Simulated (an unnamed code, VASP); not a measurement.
## K3HgS2: VASP beside the unnamed code

```
CELL_PARAMETERS angstrom
8.69922 0.00000 0.00000
-4.34961 7.53374 0.00000
0.00000 0.00000 3.77224
ATOMIC_POSITIONS crystal
K 0.50000 0.00000 0.50000
K 0.50000 0.50000 0.50000
K 0.00000 0.50000 0.50000
Hg 0.00000 0.00000 0.00000
S 0.33333 0.66667 0.00000
S 0.66667 0.33333 0.00000
```

Change from the starting cell: species swapped into the DyCo3B2 type (P6/mmm, No. 191).

Alike in both runs: functional PBE; k mesh 6 × 6 × 10; occupations gaussian, width 0.1 eV; no spin polarisation.

The unnamed code relaxed the structure, and its values are those at the end. VASP's run is a single point on that final structure, the one shown.

|  | VASP | unnamed code |
| --- | --- | --- |
| version | VASP 6.6.1 | unnamed code |
| potentials or method | VASP PAW PBE potentials, release 64 (K_sv, Hg, S) | scalar-relativistic, plane waves, PAW |
| plane-wave cutoff (eV) | 520 | 420 |
| valence electrons in the cell | 51 | 59 |

|  | VASP | unnamed code | unnamed code less VASP |
| --- | --- | --- | --- |
| gap on the k mesh at the Fermi level (eV) | none | none | - |
| pressure (GPa) | 0.0 | 0.0 | -0.02 |

A gap of «none» marks a metal or a gap that the smearing closes. With one functional, cell and mesh, what is left measures potentials, basis and numerics. VASP's potentials hold 51 valence electrons a cell and the unnamed code's 59, so a difference there can come from the potentials and not from the codes.

Spin-orbit coupling is off throughout.

Run times:

|  | VASP | unnamed code |
| --- | --- | --- |
| wall time | not given | 90 s |
| run on | 1 core | 1 thread |
| processor | AMD EPYC 7R13 (Zen 3) | Intel Xeon Platinum 8259CL (Skylake/Cascade Lake) |
| launch command | `mpirun -np 1 vasp_std > vasp.out` | `dft run input.yaml --threads 1 --pin off --max-ram 2048MiB --backend cpu --events-out ev --progress --plain --runs-dir out` |

Each time is that of a single run on a host shared with other jobs, which can slow it. The unnamed code's time covers its whole relaxation, of 4 steps. The unnamed code was a development build. These times show the scale of the cost.
